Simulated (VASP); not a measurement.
# GaSb3 (P-42_1m) in VASP: single point with PBE

Aim: the single point of GaSb3 with PBE.

All numbers are computed with VASP 6.6.1; they aren't measurements. Logs are shortened: lines on timing, memory, paths and dates and some standing lists are left out, and cuts for length are marked.

### Step 1. The cell of the first run

It takes space group P-42_1m (No. 113, tetragonal). Conventional cell: a = 6.889 Å, b = 6.889 Å, c = 4.399 Å, α = 90.00°, β = 90.00°, γ = 90.00°. Ga (site symmetry -4) has 12 Sb at 3.27 to 3.44 Å and 2 Ga at 4.40 Å within 4.4 Å. Sb (site symmetry m) has 10 Sb at 3.26 to 4.40 Å and 4 Ga at 3.27 to 3.29 Å within 4.4 Å. Within 4.4 Å of Sb (site symmetry 2mm) lie 10 Sb at 3.26 to 4.40 Å and 4 Ga at 3.44 Å.

The cell was generated, and may not be a known phase.

### Step 2. Single point, PBE

The input, INCAR:

```
SYSTEM = GaSb3
PREC = Accurate ; ENCUT = 500
EDIFF = 1E-6 ; ISMEAR = 0
SIGMA = 0.2 ; LREAL = .False.
LASPH = .True. ; NELM = 120
ALGO = Normal ; ISIF = 2
LWAVE = .False. ; LCHARG = .False.
GGA = PE ; NBANDS = 38
GGA_COMPAT = .False.
```

The input, KPOINTS:

```
regular mesh
0
Gamma
  3 3 4
  0 0 0
```

The input, POSCAR:

```
GaSb3
1.0
    6.8892120727      0.0000000000      0.0000000000
    0.0000000000      6.8892120727      0.0000000000
    0.0000000000      0.0000000000      4.3986081421
Ga Sb
2 6
Direct
    0.0000000000      0.0000000000      0.0000000000
    0.5000000000      0.5000000000      0.0000000000
    0.2490283319      0.7490283319      0.5040404416
    0.7490283319      0.7509716681      0.4959595584
    0.7509716681      0.2509716681      0.5040404416
    0.2509716681      0.2490283319      0.4959595584
    0.0000000000      0.5000000000      0.0005947009
    0.5000000000      0.0000000000      0.9994052991
```

Potentials or basis: VASP PAW PBE potentials, release 64 (Ga_d, Sb).

On the command line:

```console
$ cat potpaw_PBE.64/Ga_d/POTCAR potpaw_PBE.64/Sb/POTCAR > POTCAR
$ mpirun -np 1 vasp_std > vasp.out
```

OUTCAR:

```text
SYSTEM = GaSb3
   PREC = Accurate
   ENCUT = 500
   EDIFF = 1E-6
   ISMEAR = 0
   LREAL = .False.
   LASPH = .True.
   NELM = 120
   ISIF = 2
   GGA = PE

 ion  position               nearest neighbor table
   1  0.000  0.000  0.000-   3 3.27   4 3.27   5 3.27   6 3.27   3 3.29   5 3.29   4 3.29   6 3.29

   2  0.500  0.500  0.000-   3 3.27   4 3.27   5 3.27   6 3.27   3 3.29   5 3.29   4 3.29   6 3.29

   3  0.249  0.749  0.504-   7 3.26   2 3.27   1 3.27   8 3.28   7 3.28   2 3.29   1 3.29   8 3.30
                             4 3.44   6 3.44   6 3.44   4 3.44
   4  0.749  0.751  0.496-   8 3.26   2 3.27   1 3.27   7 3.28   8 3.28   2 3.29   1 3.29   7 3.30
                             3 3.44   5 3.44   5 3.44   3 3.44
   5  0.751  0.251  0.504-   7 3.26   2 3.27   1 3.27   8 3.28   7 3.28   2 3.29   1 3.29   8 3.30
                             4 3.44   6 3.44   4 3.44   6 3.44
   6  0.251  0.249  0.496-   8 3.26   2 3.27   1 3.27   7 3.28   8 3.28   2 3.29   1 3.29   7 3.30
                             3 3.44   5 3.44   3 3.44   5 3.44
   7  0.000  0.500  0.001-   3 3.26   5 3.26   4 3.28   6 3.28   3 3.28   5 3.28   4 3.30   6 3.30

   8  0.500  0.000  0.999-   4 3.26   6 3.26   5 3.28   3 3.28   4 3.28   6 3.28   3 3.30   5 3.30

  LATTYP: Found a simple tetragonal cell.
 ALAT       =     6.8892120727
 C/A-ratio  =     0.6384776801

  Lattice vectors:

 A1 = (   6.8892120727,   0.0000000000,   0.0000000000)
 A2 = (   0.0000000000,   6.8892120727,   0.0000000000)
 A3 = (   0.0000000000,   0.0000000000,   4.3986081421)

Analysis of symmetry for initial positions (statically):
=====================================================================
 Subroutine PRICEL returns:
 Original cell was already a primitive cell.

 Routine SETGRP: Setting up the symmetry group for a
 simple tetragonal supercell.

 Subroutine GETGRP returns: Found  8 space group operations
 (whereof  4 operations were pure point group operations)
 out of a pool of 16 trial point group operations.

The static configuration has the point symmetry S_4 .
 The point group associated with its full space group is D_2d.

Analysis of symmetry for dynamics (positions and initial velocities):
=====================================================================
 Subroutine PRICEL returns:
 Original cell was already a primitive cell.

 Routine SETGRP: Setting up the symmetry group for a
 simple tetragonal supercell.

 Subroutine GETGRP returns: Found  8 space group operations
 (whereof  4 operations were pure point group operations)
 out of a pool of 16 trial point group operations.

The dynamic configuration has the point symmetry S_4 .
 The point group associated with its full space group is D_2d.

 Subroutine INISYM returns: Found  8 space group operations
 (whereof  4 operations are pure point group operations),
 and found     1 'primitive' translations

----------------------------------------------------------------------------------------

                                     Primitive cell

  volume of cell :     208.7634

  direct lattice vectors                    reciprocal lattice vectors
     6.889212073  0.000000000  0.000000000     0.145154481  0.000000000  0.000000000
     0.000000000  6.889212073  0.000000000     0.000000000  0.145154481  0.000000000
     0.000000000  0.000000000  4.398608142     0.000000000  0.000000000  0.227344644

  length of vectors
     6.889212073  6.889212073  4.398608142     0.145154481  0.145154481  0.227344644

  position of ions in fractional coordinates (direct lattice)
     0.000000000  0.000000000  0.000000000
     0.500000000  0.500000000  0.000000000
     0.249028332  0.749028332  0.504040442
     0.749028332  0.750971668  0.495959558
     0.750971668  0.250971668  0.504040442
     0.250971668  0.249028332  0.495959558
     0.000000000  0.500000000  0.000594701
     0.500000000  0.000000000  0.999405299

  ion indices of the primitive-cell ions
   primitive index   ion index
                 1           1
                 2           2
                 3           3
                 4           4
                 5           5
                 6           6
                 7           7
                 8           8

----------------------------------------------------------------------------------------

 KPOINTS: regular mesh

Automatic generation of k-mesh.
 Grid dimensions read from file:
 generate k-points for:    3    3    4

 Generating k-lattice:

  Cartesian coordinates                     Fractional coordinates (reciprocal lattice)
     0.048384827  0.000000000  0.000000000     0.333333333  0.000000000  0.000000000
     0.000000000  0.048384827  0.000000000     0.000000000  0.333333333  0.000000000
     0.000000000  0.000000000  0.056836161     0.000000000  0.000000000  0.250000000

  Length of vectors
     0.048384827  0.048384827  0.056836161

  Shift w.r.t. Gamma in fractional coordinates (k-lattice)
     0.000000000  0.000000000  0.000000000

 Subroutine IBZKPT returns following result:
 ===========================================

 Found      9 irreducible k-points:

 Following reciprocal coordinates:
            Coordinates               Weight
  0.000000  0.000000  0.000000      1.000000
  0.333333  0.000000  0.000000      4.000000
  0.333333  0.333333  0.000000      4.000000
  0.000000  0.000000  0.250000      2.000000
  0.333333  0.000000  0.250000      8.000000
  0.333333  0.333333  0.250000      8.000000
  0.000000  0.000000  0.500000      1.000000
  0.333333  0.000000  0.500000      4.000000
  0.333333  0.333333  0.500000      4.000000
   k-points           NKPTS =      9   k-points in BZ     NKDIM =      9   number of bands    NBANDS=     38
   number of dos      NEDOS =    301   number of ions     NIONS =      8
   total plane-waves  NPLWV =  80000
   dimension x,y,z NGX =    50 NGY =   50 NGZ =   32
   dimension x,y,z NGXF=   100 NGYF=  100 NGZF=   64
   ions per type =               2   6
   NGX,Y,Z   is equivalent  to a cutoff of  12.07, 12.07, 12.09 a.u.
   NGXF,Y,Z  is equivalent  to a cutoff of  24.13, 24.13, 24.19 a.u.
 SYSTEM =  GaSb3
   PREC   = accura    normal or accurate (medium, high low for compatibility)
   ISTART =      0    job   : 0-new  1-cont  2-samecut
   ICHARG =      2    charge: 1-file 2-atom 10-const
   ISPIN  =      1    spin polarized calculation?
   LNONCOLLINEAR =      F non collinear calculations
   LSORBIT =      F    spin-orbit coupling
   LASPH  =      T    aspherical Exc in radial PAW
   ENCUT  =  500.0 eV  36.75 Ry    6.06 a.u.  12.56 12.56  8.02*2*pi/ulx,y,z
   NELM   =    120;   NELMIN=  2; NELMDL= -5     # of ELM steps
   EDIFF  = 0.1E-05   stopping-criterion for ELM
   LREAL  =      F    real-space projection
   EDIFFG = 0.1E-04   stopping-criterion for IOM
   NSW    =      0    number of steps for IOM
   IBRION =     -1    ionic relax: 0-MD 1-quasi-New 2-CG
   NFREE  =      0    steps in history (QN), initial steepest desc. (CG)
   ISIF   =      2    stress and relaxation
   ISYM   =      2    0-nonsym 1-usesym 2-fastsym
   POTIM  = 0.5000    time-step for ionic-motion
   TEBEG  =    0.0;   TEEND  =   0.0 temperature during run
   PSTRESS=    0.0 pullay stress
   NELECT =      56.0000    total number of electrons
   NUPDOWN=      -1.0000    fix difference up-down
   EMIN   =  10.00;   EMAX   =-10.00  energy-range for DOS
   EFERMI =   0.00;   METHOD = LEGACY
   ISMEAR =     0;   SIGMA  =   0.20  broadening in eV -4-tet -1-fermi 0-gaus
   EFERMI_NEDOS =   21; number of points for ismear=-14 and -15
   IALGO  =     38    algorithm
   IMIX   =      4    mixing-type and parameters
     AMIX     =   0.40;   BMIX     =  1.00
     AMIX_MAG =   1.60;   BMIX_MAG =  1.00
  volume/ion in A,a.u.               =      26.10       176.10
  Fermi-wavevector in a.u.,A,eV,Ry     =   1.055811  1.995193 15.166906  1.114736
  Thomas-Fermi vector in A             =   2.191023
   LORBIT       =      0    0 simple, 1 ext, 2 COOP (PROOUT), +10 PAW based schemes
   GGA     = PE    functional components
   LHFCALC =     F    Hartree Fock is set to
   AEXX    =    0.0000 exact exchange contribution
   IVDW    =     0    specifies the selected vdW correction
   LEPSILON=     F    determine dielectric tensor
   LRPA    =     F    only Hartree local field effects (RPA)
 non-spin polarized calculation
 Gauss-broadening in eV      SIGMA  =   0.20
  energy-cutoff  :      500.00
  volume of cell :      208.76
 maximum number of plane-waves:      5336
 NGX is ok and might be reduce to    50
   NGX = 25   NGY = 25   NGZ = 17

 number of electron      56.0000008 magnetization

 Free energy of the ion-electron system (eV)
  ---------------------------------------------------
  ext. energy  EPLUGINS =         0.00000000
  ---------------------------------------------------
  free energy    TOTEN  =       -29.28891318 eV

  energy without entropy =      -29.20433860  energy(sigma->0) =      -29.24662589

 E-fermi :   7.4364     XC(G=0): -10.1610

 val. band max:        7.3715283601   @ k =   0.3333   0.3333   0.2500
 cond. band min:       7.4864957199   @ k =   0.3333   0.3333   0.0000
 fundamental gap:      0.1149673598
 Fermi energy:         7.4364206572

 k-point     1 :       0.0000    0.0000    0.0000
  band No.  band energies     occupation
      1      -7.3008      2.00000
      2      -7.3003      2.00000
      3      -7.2905      2.00000
      4      -7.2901      2.00000
      5      -7.2901      2.00000
      6      -7.2898      2.00000
[... 30 lines left out ...]
     37      10.5068      0.00000
     38      11.4036      0.00000

 k-point     2 :       0.3333    0.0000    0.0000
  band No.  band energies     occupation
      1      -7.2980      2.00000
      2      -7.2975      2.00000
      3      -7.2927      2.00000
      4      -7.2923      2.00000
      5      -7.2894      2.00000
      6      -7.2893      2.00000
[... 30 lines left out ...]
     37      10.1131      0.00000
     38      10.1758      0.00000
[... 244 lines left out ...]
     37      11.0924      0.00000
     38      11.4142      0.00000

 k-point     9 :       0.3333    0.3333    0.5000
  band No.  band energies     occupation
      1      -7.3031      2.00000
      2      -7.3011      2.00000
      3      -7.2954      2.00000
      4      -7.2942      2.00000
      5      -7.2940      2.00000
      6      -7.2934      2.00000
[... 30 lines left out ...]
     37      11.2843      0.00000
     38      11.5427      0.00000

------------------------ aborting loop because EDIFF is reached ----------------------------------------

  FORCE on cell =-STRESS in cart. coord.  units (eV):
  Direction    XX          YY          ZZ          XY          YZ          ZX
  --------------------------------------------------------------------------------------
  -------------------------------------------------------------------------------------
  Total        0.0306493      0.0306493      0.1197817      0.0000000      0.0000000      0.0000000
  in kB        0.2352213      0.2352213      0.9192773      0.0000000      0.0000000      0.0000000
  external PRESSURE =       0.4632400 kB  Pullay stress =       0.0000000 kB

 VOLUME and BASIS-vectors are now :
 -----------------------------------------------------------------------------
  energy-cutoff  :      500.00
  volume of cell :      208.76
      direct lattice vectors                 reciprocal lattice vectors
     6.889212073  0.000000000  0.000000000     0.145154481  0.000000000  0.000000000
     0.000000000  6.889212073  0.000000000     0.000000000  0.145154481  0.000000000
     0.000000000  0.000000000  4.398608142     0.000000000  0.000000000  0.227344644

 POSITION                                       TOTAL-FORCE (eV/Angst)
 -----------------------------------------------------------------------------------
      0.00000      0.00000      0.00000        -0.000000      0.000000      0.000000
      3.44461      3.44461      0.00000        -0.000000      0.000000      0.000000
      1.71561      5.16022      2.21708         0.005567      0.005567     -0.002264
      5.16022      5.17360      2.18153         0.005567     -0.005567      0.002264
      5.17360      1.72900      2.21708        -0.005567     -0.005567     -0.002264
      1.72900      1.71561      2.18153        -0.005567      0.005567      0.002264
      0.00000      3.44461      0.00262        -0.000000      0.000000     -0.005248
      3.44461      0.00000      4.39599        -0.000000      0.000000      0.005248
 -----------------------------------------------------------------------------------
    total drift:                                0.000000      0.000000      0.000000

  FREE ENERGIE OF THE ION-ELECTRON SYSTEM (eV)
  ---------------------------------------------------
  free  energy   TOTEN  =       -29.2889131825 eV

  energy  without entropy=      -29.2043386028  energy(sigma->0) =      -29.24662589
```

It took 84 s on 1 thread of Intel Xeon 8481C, shared host; peak memory 0.29 GiB.

What came out:

```yaml
Free_energy: -29.2889 eV
Pressure: 0.0 GPa
Largest_force: 0.008 eV/Å
Band_gap_on_the_k_mesh: zero (bands 28 and 29 overlap by 0.63 eV)
```

Forces on the atoms (eV/Å):
```
Ga   0.000  0.000  0.000
Ga   0.000  0.000  0.000
Sb   0.006  0.006 -0.002
Sb   0.006 -0.006  0.002
Sb  -0.006 -0.006 -0.002
Sb  -0.006  0.006  0.002
Sb   0.000  0.000 -0.005
Sb   0.000  0.000  0.005
```

Caveat: semilocal functionals underestimate gaps, and a narrow one can read as zero; spin-orbit coupling is left out, which moves the levels of the heavy elements.

The gap in the log of VASP goes by the Fermi energy; the results here count the filled bands.